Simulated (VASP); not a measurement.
**Y2Re: single point with PBE**

The system is Y2Re.

```xyz
3
Lattice="1.8854 1.0886 5.6945 -1.8854 1.0886 5.6945 0.0000 -2.1771 5.6945" Properties=species:S:1:pos:R:3 pbc="T T T"
Y     0.0000    0.0000   12.8126
Y     0.0000    0.0000    4.2709
Re    0.0000    0.0000    0.0000
```

| Property | Result |
| --- | --- |
| Program | VASP 6.6.1 |
| Task | single point |
| Functional | PBE |
| Potentials or basis | VASP PAW PBE potentials, release 64 (Y_sv, Re) |
| Cutoff | 520 eV |
| k mesh | 6 × 6 × 6 |
| Occupations | gaussian, width 0.1 eV |
| Spin | no spin polarisation |

```
Pressure               : 22.0 GPa
Largest force          : 2.449 eV/Å
Band gap on the k mesh : zero (an odd number of electrons rules out a gap without spin polarisation)
```

Forces in eV/Å, atoms in the order of the input:
```
Y    0.000  0.000  2.449
Y    0.000  0.000 -2.449
Re   0.000  0.000  0.000
```

Stress tensor (GPa, compression positive):
```
23.00  0.00  0.00
 0.00 23.00  0.00
 0.00  0.00 19.97
```

Levels at points of the mesh, in eV from the Fermi level:
```tsv
k point	band 13	band 14	band 15	band 16	band 17	band 18
(0.00, 0.00, 0.00)	-1.57	-1.49	-1.49	1.41	1.79	1.79
(0.50, 0.00, 0.00)	-0.47	-0.36	0.12	0.35	1.09	2.28
(0.50, 0.50, 0.00)	-0.83	-0.19	0.37	1.62	1.79	1.93
(0.50, 0.50, 0.50)	-1.88	-1.66	-1.66	1.33	2.31	2.31
```

It took 3 min on 1 thread of Intel(R) Xeon(R) Platinum 8259CL CPU @ 2.50GHz (Skylake/Cascade Lake) (shared host), peak memory 0.35 GiB.

Caveat: the cell stands under pressure; spin-orbit coupling is left out, which moves the levels of the heavy elements; forces of over 1 eV/Å act on the atoms, so gaps and moduli don't describe the material at rest.
